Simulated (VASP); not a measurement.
Set up this calculation in VASP 6.6.1, as the native input.

```yaml
Task: single point
Functional: PBE
Potentials_or_basis: VASP PAW PBE potentials, release 64 (Au)
Cutoff: 500 eV
k_mesh: 18 × 18 × 10
Occupations: fermi-dirac, width 0.05 eV
Spin: no spin polarisation
Dipole_correction: no
Further_INCAR_settings: ALGO = Normal; EDIFF = 1e-06; NBANDS = 18
```

The structure of Au lies in POSCAR:

```
Au
1.0
    2.9000000000      0.0000000000      0.0000000000
   -1.4500000000      2.5114736710      0.0000000000
    0.0000000000      0.0000000000      5.0264000000
Au
2
Direct
    0.3333333333      0.6666666667      0.7500000000
    0.6666666667      0.3333333333      0.2500000000
```

This isn't the form of Au at room conditions, which is fcc.

This cell differs from its parent crystal: z stretched by +3 %, then relaxed in part.

The input as run:

INCAR

```
ALGO = Normal
EDIFF = 1E-6
ENCUT = 500
GGA = PE
GGA_COMPAT = F
ISIF = 2
ISMEAR = -1
LASPH = T
LCHARG = F
LREAL = F
LWAVE = F
NBANDS = 18
NELM = 120
PREC = Accurate
SIGMA = 0.05
```

KPOINTS

```
k-points
0
Gamma
  18 18 10
```

Potentials or basis: VASP PAW PBE potentials, release 64 (Au).

The run is started by

```bash
$ cat potpaw_PBE.64/Au/POTCAR > POTCAR
$ mpirun -np 1 vasp_std > vasp.out
```

Results of the run:

```yaml
Pressure: -2.0 GPa
Band_gap_on_the_k_mesh: zero (bands 11 and 12 overlap by 6.53 eV)
```

Caveat: the cell differs from its parent crystal (z stretched by +3 %, then relaxed in part); spin-orbit coupling is left out, which moves the levels of the heavy elements.

It took 61 s on 1 thread of Intel Xeon 8259CL, with other jobs on the host, peak memory 0.24 GiB.
